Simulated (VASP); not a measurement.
# Zn24H4CO25 in VASP: single point with PBE+D3(BJ)

Aim: the single point of Zn24H4CO25 with PBE+D3(BJ).

Everything below comes from runs of VASP 6.6.1. Logs are shortened: lines on timing, memory, paths and dates and some standing lists are left out, and cuts for length are marked.

### 1 The cell of the first run

The cell holds a slab with vacuum, 54 atoms: a = 9.750 Å, b = 10.414 Å, c = 19.253 Å, α = 90.00°, β = 90.00°, γ = 90.00°.

### 2 Single point, PBE+D3(BJ)

INCAR

```
SYSTEM = Zn24H4CO25
  PREC = Accurate
  ENCUT = 520
  EDIFF = 1E-6
  ISMEAR = 0
  SIGMA = 0.03
  LREAL = Auto
  LASPH = .True.
  NELM = 120
  ALGO = Normal
  ISIF = 2
  LWAVE = .False.
  LCHARG = .True.
  GGA = PE
  IVDW = 12
  LELF = .True.
  LVHAR = .True.
  NBANDS = 256
  GGA_COMPAT = .False.
  NELMDL = -8
```

KPOINTS

```
regular mesh
0
Gamma
  1 1 1
  0 0 0
```

POSCAR

```
Zn24H4CO25
1.0
    9.7500000000      0.0000000000      0.0000000000
    0.0000000000     10.4140000000      0.0000000000
    0.0000000000      0.0000000000     19.2527770000
Zn O C H
24 25 1 4
Direct
    0.1666669744      0.0000000000      0.1298509820
    0.0000000000      0.2500000000      0.1785819781
    0.0003095385      0.0014706165      0.2828571172
    0.1671082051      0.2694639908      0.3111395307
    0.1666669744      0.5000000000      0.1298509820
    0.0000000000      0.7500000000      0.1785819781
    0.0000936410      0.5017249856      0.2828611166
    0.1676334359      0.7685503169      0.3095988698
    0.5000000000      0.0000000000      0.1298509820
    0.3333330256      0.2500000000      0.1785819781
    0.3346402051     -0.0000206453      0.2822679554
    0.5000906667      0.2680796044      0.3105879739
    0.5000000000      0.5000000000      0.1298509820
    0.3333330256      0.7500000000      0.1785819781
    0.3333365128      0.5032363165      0.2811635953
    0.5007752821      0.7629120415      0.3214695210
    0.8333330256      0.0000000000      0.1298509820
    0.6666669744      0.2500000000      0.1785819781
    0.6652545641     -0.0003424237      0.2824952473
    0.8330007179      0.2683133282      0.3109731131
    0.8333330256      0.5000000000      0.1298509820
    0.6666669744      0.7500000000      0.1785819781
    0.6665401026      0.5032419819      0.2823271157
    0.8319051282      0.7684484348      0.3109049152
    0.1666669744      0.1885000000      0.1298509820
    0.0000000000      0.4385000000      0.1785819781
    0.0004623590      0.1905942961      0.2807005452
    0.1676781538      0.4460996735      0.3266018715
    0.1666669744      0.6885000000      0.1298509820
    0.0000000000      0.9385000000      0.1785819781
   -0.0003798974      0.6904954868      0.2806078832
    0.1671662564      0.9448365662      0.3264628266
    0.5000000000      0.1885000000      0.1298509820
    0.3333330256      0.4385000000      0.1785819781
    0.3330166154      0.1899517957      0.2804576711
    0.4994693333      0.4448354139      0.3263078879
    0.5000000000      0.6885000000      0.1298509820
    0.3333330256      0.9385000000      0.1785819781
    0.3348068718      0.6914321106      0.2798084141
    0.4997170256      0.9452971961      0.3265904446
    0.8333330256      0.1885000000      0.1298509820
    0.6666669744      0.4385000000      0.1785819781
    0.6666990769      0.1896054350      0.2803812146
    0.8329345641      0.4449226042      0.3260498992
    0.8333330256      0.6885000000      0.1298509820
    0.6666669744      0.9385000000      0.1785819781
    0.6655258462      0.6913599962      0.2797609405
    0.8333227692      0.9452766468      0.3260814271
    0.4952767179      0.7252348761      0.4298869197
    0.4106317949      0.6234370079      0.4581861619
    0.4684815385      0.8076155176      0.4494939094
    0.4304691282      0.6131851354      0.5140289632
    0.4404325128      0.5361699635      0.4301724369
    0.3011606154      0.6423685423      0.4491999258
```

Potentials or basis: VASP PAW PBE potentials, release 64 (Zn, O, C, H).

On the command line:

```console
> cat potpaw_PBE.64/Zn/POTCAR potpaw_PBE.64/O/POTCAR potpaw_PBE.64/C/POTCAR potpaw_PBE.64/H/POTCAR > POTCAR
> mpirun -np 1 vasp_gam > vasp.out
```

OUTCAR:

```text
SYSTEM = Zn24H4CO25
   PREC = Accurate
   ENCUT = 520
   EDIFF = 1E-6
   ISMEAR = 0
   LREAL = Auto
   LASPH = .True.
   NELM = 120
   ISIF = 2
   GGA = PE
   IVDW = 12
   NELMDL = -8
 IVDW          = 12

 ion  position               nearest neighbor table
   1  0.167  0.000  0.130-  25 1.96  38 1.98  30 1.98
   2  0.000  0.250  0.179-  26 1.96  25 1.98  41 1.98  27 2.06  20 3.03   4 3.03
   3  0.000  0.001  0.283-  48 1.92  32 1.92  27 1.97  30 2.11   8 2.97  24 2.98
   4  0.167  0.269  0.311-  28 1.86  35 1.91  27 1.91   7 2.97  15 2.98  10 3.03   2 3.03
   5  0.167  0.500  0.130-  29 1.96  34 1.98  26 1.98
   6  0.000  0.750  0.179-  30 1.96  29 1.98  45 1.98  31 2.06   8 3.01  24 3.04
   7  0.000  0.502  0.283-  44 1.92  28 1.93  31 1.97  26 2.11   4 2.97  20 2.98
   8  0.168  0.769  0.310-  32 1.86  39 1.91  31 1.91  11 2.96   3 2.97  14 3.00   6 3.01
   9  0.500  0.000  0.130-  33 1.96  38 1.98  46 1.98
  10  0.333  0.250  0.179-  34 1.96  25 1.98  33 1.98  35 2.06  12 3.02   4 3.03
  11  0.335  1.000  0.282-  40 1.91  32 1.93  35 1.98  38 2.10   8 2.96  16 3.05
  12  0.500  0.268  0.311-  36 1.87  43 1.91  35 1.91  23 2.99  15 2.99  18 3.02  10 3.02
  13  0.500  0.500  0.130-  37 1.96  34 1.98  42 1.98
  14  0.333  0.750  0.179-  38 1.96  29 1.98  37 1.98  39 2.04   8 3.00
  15  0.333  0.503  0.281-  28 1.93  36 1.94  39 1.96  34 2.09   4 2.98  12 2.99
  16  0.501  0.763  0.321-  40 1.90  47 1.94  39 1.95  49 2.12  19 3.04  11 3.05
  17  0.833  0.000  0.130-  41 1.96  46 1.98  30 1.98
  18  0.667  0.250  0.179-  42 1.96  41 1.98  33 1.98  43 2.06  12 3.02  20 3.03
  19  0.665  1.000  0.282-  40 1.91  48 1.93  43 1.98  46 2.10  24 2.96  16 3.04
  20  0.833  0.268  0.311-  44 1.86  43 1.91  27 1.91   7 2.98  23 2.99  18 3.03   2 3.03
  21  0.833  0.500  0.130-  45 1.96  42 1.98  26 1.98
  22  0.667  0.750  0.179-  46 1.96  45 1.98  37 1.98  47 2.04  24 3.02
  23  0.667  0.503  0.282-  44 1.93  36 1.93  47 1.96  42 2.11  20 2.99  12 2.99
  24  0.832  0.768  0.311-  48 1.86  47 1.91  31 1.92  19 2.96   3 2.98  22 3.02   6 3.04
  25  0.167  0.188  0.130-   1 1.96  10 1.98   2 1.98
  26  0.000  0.438  0.179-   2 1.96   5 1.98  21 1.98   7 2.11
  27  0.000  0.191  0.281-   4 1.91  20 1.91   3 1.97   2 2.06
  28  0.168  0.446  0.327-   4 1.86   7 1.93  15 1.93
  29  0.167  0.688  0.130-   5 1.96  14 1.98   6 1.98
  30  0.000  0.938  0.179-   6 1.96   1 1.98  17 1.98   3 2.11
  31  1.000  0.690  0.281-   8 1.91  24 1.92   7 1.97   6 2.06
  32  0.167  0.945  0.326-   8 1.86   3 1.92  11 1.93
  33  0.500  0.188  0.130-   9 1.96  10 1.98  18 1.98
  34  0.333  0.438  0.179-  10 1.96   5 1.98  13 1.98  15 2.09
  35  0.333  0.190  0.280-   4 1.91  12 1.91  11 1.98  10 2.06
  36  0.499  0.445  0.326-  12 1.87  23 1.93  15 1.94
  37  0.500  0.688  0.130-  13 1.96  14 1.98  22 1.98
  38  0.333  0.938  0.179-  14 1.96   1 1.98   9 1.98  11 2.10
  39  0.335  0.691  0.280-   8 1.91  16 1.95  15 1.96  14 2.04
  40  0.500  0.945  0.327-  16 1.90  11 1.91  19 1.91
  41  0.833  0.188  0.130-  17 1.96  18 1.98   2 1.98
  42  0.667  0.438  0.179-  18 1.96  21 1.98  13 1.98  23 2.11
  43  0.667  0.190  0.280-  12 1.91  20 1.91  19 1.98  18 2.06
  44  0.833  0.445  0.326-  20 1.86   7 1.92  23 1.93
  45  0.833  0.688  0.130-  21 1.96  22 1.98   6 1.98
  46  0.667  0.938  0.179-  22 1.96  17 1.98   9 1.98  19 2.10
  47  0.666  0.691  0.280-  24 1.91  16 1.94  23 1.96  22 2.04
  48  0.833  0.945  0.326-  24 1.86   3 1.92  19 1.93
  49  0.495  0.725  0.430-  51 0.97  50 1.45  16 2.12
  50  0.411  0.623  0.458-  53 1.10  52 1.10  54 1.10  49 1.45
  51  0.468  0.808  0.449-  49 0.97
  52  0.430  0.613  0.514-  50 1.10
  53  0.440  0.536  0.430-  50 1.10
  54  0.301  0.642  0.449-  50 1.10

  LATTYP: Found a simple orthorhombic cell.
 ALAT       =     9.7500000000
 B/A-ratio  =     1.0681025641
 C/A-ratio  =     1.9746437949

  Lattice vectors:

 A1 = (   9.7500000000,   0.0000000000,   0.0000000000)
 A2 = (   0.0000000000,  10.4140000000,   0.0000000000)
 A3 = (   0.0000000000,   0.0000000000,  19.2527770000)

Analysis of symmetry for initial positions (statically):
=====================================================================
 Subroutine PRICEL returns:
 Original cell was already a primitive cell.

 Routine SETGRP: Setting up the symmetry group for a
 simple orthorhombic supercell.

 Subroutine GETGRP returns: Found  1 space group operations
 (whereof  1 operations were pure point group operations)
 out of a pool of  8 trial point group operations.

The static configuration has the point symmetry C_1 .

Analysis of symmetry for dynamics (positions and initial velocities):
=====================================================================
[... 154 lines left out ...]
     0.102564103  0.000000000  0.000000000     1.000000000  0.000000000  0.000000000
     0.000000000  0.096024582  0.000000000     0.000000000  1.000000000  0.000000000
     0.000000000  0.000000000  0.051940559     0.000000000  0.000000000  1.000000000

  Length of vectors
     0.102564103  0.096024582  0.051940559

  Shift w.r.t. Gamma in fractional coordinates (k-lattice)
     0.000000000  0.000000000  0.000000000

 Subroutine IBZKPT returns following result:
 ===========================================

 Found      1 irreducible k-points:

 Following reciprocal coordinates:
            Coordinates               Weight
  0.000000  0.000000  0.000000      1.000000
   k-points           NKPTS =      1   k-points in BZ     NKDIM =      1   number of bands    NBANDS=    256
   number of dos      NEDOS =    301   number of ions     NIONS =     54
   total plane-waves  NPLWV = 921600
   dimension x,y,z NGX =    80 NGY =   80 NGZ =  144
   dimension x,y,z NGXF=   160 NGYF=  160 NGZF=  288
   ions per type =              24  25   1   4
   NGX,Y,Z   is equivalent  to a cutoff of  13.64, 12.77, 12.43 a.u.
   NGXF,Y,Z  is equivalent  to a cutoff of  27.28, 25.54, 24.87 a.u.
 SYSTEM =  Zn24H4CO25
   PREC   = accura    normal or accurate (medium, high low for compatibility)
   ISTART =      0    job   : 0-new  1-cont  2-samecut
   ICHARG =      2    charge: 1-file 2-atom 10-const
   ISPIN  =      1    spin polarized calculation?
   LNONCOLLINEAR =      F non collinear calculations
   LSORBIT =      F    spin-orbit coupling
   LASPH  =      T    aspherical Exc in radial PAW
   ENCUT  =  520.0 eV  38.22 Ry    6.18 a.u.  18.13 19.36 35.80*2*pi/ulx,y,z
   NELM   =    120;   NELMIN=  2; NELMDL= -8     # of ELM steps
   EDIFF  = 0.1E-05   stopping-criterion for ELM
   LREAL  =      T    real-space projection
   EDIFFG = 0.1E-04   stopping-criterion for IOM
   NSW    =      0    number of steps for IOM
   IBRION =     -1    ionic relax: 0-MD 1-quasi-New 2-CG
   NFREE  =      0    steps in history (QN), initial steepest desc. (CG)
   ISIF   =      2    stress and relaxation
   ISYM   =      2    0-nonsym 1-usesym 2-fastsym
   POTIM  = 0.5000    time-step for ionic-motion
   TEBEG  =    0.0;   TEEND  =   0.0 temperature during run
   PSTRESS=    0.0 pullay stress
   NELECT =     446.0000    total number of electrons
   NUPDOWN=      -1.0000    fix difference up-down
   EMIN   =  10.00;   EMAX   =-10.00  energy-range for DOS
   EFERMI =   0.00;   METHOD = LEGACY
   ISMEAR =     0;   SIGMA  =   0.03  broadening in eV -4-tet -1-fermi 0-gaus
   EFERMI_NEDOS =   21; number of points for ismear=-14 and -15
   IALGO  =     38    algorithm
   IMIX   =      4    mixing-type and parameters
     AMIX     =   0.40;   BMIX     =  1.00
     AMIX_MAG =   1.60;   BMIX_MAG =  1.00
  volume/ion in A,a.u.               =      36.20       244.30
  Fermi-wavevector in a.u.,A,eV,Ry     =   1.000341  1.890370 13.615098  1.000681
  Thomas-Fermi vector in A             =   2.132691
   LORBIT       =      0    0 simple, 1 ext, 2 COOP (PROOUT), +10 PAW based schemes
   GGA     = PE    functional components
   LHFCALC =     F    Hartree Fock is set to
   AEXX    =    0.0000 exact exchange contribution
   IVDW    =    12    specifies the selected vdW correction
   LEPSILON=     F    determine dielectric tensor
   LRPA    =     F    only Hartree local field effects (RPA)
 non-spin polarized calculation
 Gauss-broadening in eV      SIGMA  =   0.03
  energy-cutoff  :      520.00
  volume of cell :     1954.86
 maximum number of plane-waves:     26345
 NGX is ok and might be reduce to    80
   NGX = 37   NGY = 39   NGZ = 71

 number of electron     445.9999691 magnetization

 Free energy of the ion-electron system (eV)
  ---------------------------------------------------
  ext. energy  EPLUGINS =         0.00000000
  ---------------------------------------------------
  free energy    TOTEN  =      -231.74629134 eV

  energy without entropy =     -231.74629134  energy(sigma->0) =     -231.74629134

 E-fermi :  -2.8305     XC(G=0):  -4.0902

 val. band max:       -2.9990430027   @ k =   0.0000   0.0000   0.0000
 cond. band min:      -2.1506953669   @ k =   0.0000   0.0000   0.0000
 fundamental gap:      0.8483476358
 Fermi energy:        -2.8304881911

 k-point     1 :       0.0000    0.0000    0.0000
  band No.  band energies     occupation
      1     -24.6471      2.00000
      2     -21.2576      2.00000
      3     -21.1170      2.00000
      4     -21.0201      2.00000
      5     -21.0094      2.00000
      6     -20.9185      2.00000
[... 227 lines left out ...]
    234       1.1236      0.00000
    235       1.2986      0.00000
 [bands above 235 left out]

------------------------ aborting loop because EDIFF is reached ----------------------------------------

 Edisp (eV)   -7.30540

 E8    (eV) :    -2.8604

  FORCE on cell =-STRESS in cart. coord.  units (eV):
  Direction    XX          YY          ZZ          XY          YZ          ZX
  --------------------------------------------------------------------------------------
  -------------------------------------------------------------------------------------
  Total      11.61641     5.50385    -7.04212     0.05051    -2.94732    -0.03753
  in kB       9.52066     4.51088    -5.77163     0.04140    -2.41558    -0.03076
  external pressure =        2.75 kB  Pullay stress =        0.00 kB

 VOLUME and BASIS-vectors are now :
 -----------------------------------------------------------------------------
  energy-cutoff  :      520.00
  volume of cell :     1954.86
      direct lattice vectors                 reciprocal lattice vectors
     9.750000000  0.000000000  0.000000000     0.102564103  0.000000000  0.000000000
     0.000000000 10.414000000  0.000000000     0.000000000  0.096024582  0.000000000
     0.000000000  0.000000000 19.252777000     0.000000000  0.000000000  0.051940559

 POSITION                                       TOTAL-FORCE (eV/Angst)
 -----------------------------------------------------------------------------------
      1.62500      0.00000      2.49999         0.014107      0.978070      1.201325
      0.00000      2.60350      3.43820        -0.001966     -0.739079     -0.877052
      0.00302      0.01532      5.44579         0.001262      0.004188     -0.038320
      1.62930      2.80620      5.99030        -0.001397     -0.037668      0.037769
      1.62500      5.20700      2.49999        -0.024723      1.020510      1.175749
      0.00000      7.81050      3.43820        -0.022637     -0.739824     -0.894075
[... 46 lines left out ...]
      4.29422      5.58367      8.28201         0.004409     -0.016271     -0.009642
      2.93632      6.68963      8.64835        -0.025050      0.004280     -0.006567
 -----------------------------------------------------------------------------------
    total drift:                               -0.006446     -0.017950     -0.037343

  FREE ENERGIE OF THE ION-ELECTRON SYSTEM (eV)
  ---------------------------------------------------
  free  energy   TOTEN  =      -239.0516897645 eV

  energy  without entropy=     -239.0516897645  energy(sigma->0) =     -239.05168976
```

Run time: 67 min. Hardware: 1 thread of Intel Xeon 8259CL, shared host; peak memory 1.7 GiB.

Results:

- Free energy: -239.0517 eV
- Largest force: 1.578 eV/Å
- Band gap on the k mesh: 0.85 eV
- Dispersion energy per atom: -0.135 eV

Forces on the atoms (eV/Å):
```
Zn   0.014  0.978  1.201
Zn  -0.002 -0.739 -0.877
Zn   0.001  0.004 -0.038
Zn  -0.001 -0.038  0.038
Zn  -0.025  1.021  1.176
Zn  -0.023 -0.740 -0.894
Zn   0.001  0.001 -0.038
Zn  -0.005 -0.039  0.032
Zn   0.009  0.956  1.207
Zn  -0.003 -0.767 -0.880
Zn  -0.004  0.005 -0.042
Zn   0.000 -0.039  0.035
Zn   0.029  1.066  1.163
Zn   0.136 -0.716 -0.783
Zn   0.004 -0.002 -0.035
Zn   0.006 -0.043  0.048
Zn  -0.022  0.975  1.208
Zn   0.006 -0.741 -0.877
Zn   0.004  0.002 -0.040
Zn   0.001 -0.041  0.038
Zn  -0.004  1.021  1.190
Zn  -0.113 -0.723 -0.769
Zn  -0.004 -0.002 -0.036
Zn   0.001 -0.039  0.038
O   -0.003 -0.432  0.203
O    0.018  0.189 -0.558
O   -0.001 -0.032 -0.015
O    0.001  0.065  0.086
O   -0.032 -0.478  0.184
O    0.013  0.205 -0.574
O    0.001 -0.028 -0.012
O    0.003  0.064  0.085
O   -0.008 -0.428  0.203
O   -0.007  0.166 -0.597
O   -0.004 -0.031 -0.015
O   -0.004  0.060  0.082
O   -0.010 -0.507  0.127
O   -0.024  0.229 -0.641
O    0.014 -0.017 -0.014
O   -0.003  0.048  0.079
O    0.012 -0.436  0.205
O   -0.011  0.174 -0.569
O    0.003 -0.031 -0.017
O   -0.002  0.061  0.084
O    0.042 -0.475  0.175
O    0.012  0.229 -0.643
O   -0.010 -0.018 -0.019
O   -0.001  0.065  0.082
O    0.039  0.005 -0.047
C   -0.039 -0.096  0.032
H    0.006  0.101  0.024
H    0.007 -0.001  0.022
H    0.004 -0.016 -0.010
H   -0.025  0.004 -0.007
```

Caveat: the k points lie up to 0.64 Å⁻¹ apart; there is no dipole correction, which matters where the two faces differ.
